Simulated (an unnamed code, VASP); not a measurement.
**One calculation of LiH3, two programs**

```xyz
4
Lattice="4.1566 0.0000 0.0000 -2.0783 3.5997 0.0000 0.0000 0.0000 5.3889" Properties=species:S:1:pos:R:3 pbc="T T T"
Li    0.0000    0.0000    2.6944
H     0.0000    0.0000    4.3844
H     0.0000    0.0000    1.0044
H     0.0000    0.0000    0.0000
```

Alike in both runs: task relaxation of cell and atoms; functional PBE; k mesh 6 × 6 × 6; occupations gaussian, width 0.02 eV; no spin polarisation.

|  | VASP | unnamed code |
| --- | --- | --- |
| version | VASP 6.6.1 | unnamed code |
| potentials or method | VASP PAW PBE potentials, release 64 (Li_sv, H_h), cutoff 1230 eV | scalar-relativistic, plane waves, PAW |
| valence electrons in the cell | 6 | 6 |

The unnamed code gave:

```
gap on the k mesh at the Fermi level, each at its own relaxed structure (eV)  : 3.07
relaxed volume (Å³/atom)                                                      : 35.72
relaxed length of the cell vector where the two differ most in proportion (Å) : 5.512
```

**Question.** What did VASP give for the same quantities?

**Answer.** gap on the k mesh at the Fermi level, each at its own relaxed structure (eV): 2.97; relaxed volume (Å³/atom): 31.07; relaxed length of the cell vector where the two differ most in proportion (Å): 5.145.

One of these differences is far larger than is usual between the two programs; its cause wasn't traced. The unnamed code's warnings: xc potential rough in thin density.

Noted on VASP's run: the volume moved by over 15 %.

Cost of the runs:

|  | VASP | unnamed code |
| --- | --- | --- |
| wall time | not given | 13 s |
| run on | 1 core | 1 thread |
| processor | Intel Xeon 6975P-C (Granite Rapids) | Intel Xeon 6975P-C (Granite Rapids) |
| launch command | `mpirun -np 1 vasp_std > vasp.out` | `dft run input.yaml --threads 1 --pin off --max-ram 2560MiB --backend cpu --events-out ev --progress --plain --runs-dir out` |

Each run was timed once on a shared host, so it is rough. The unnamed code's time covers its whole relaxation, of 13 steps. The unnamed code was a development build.
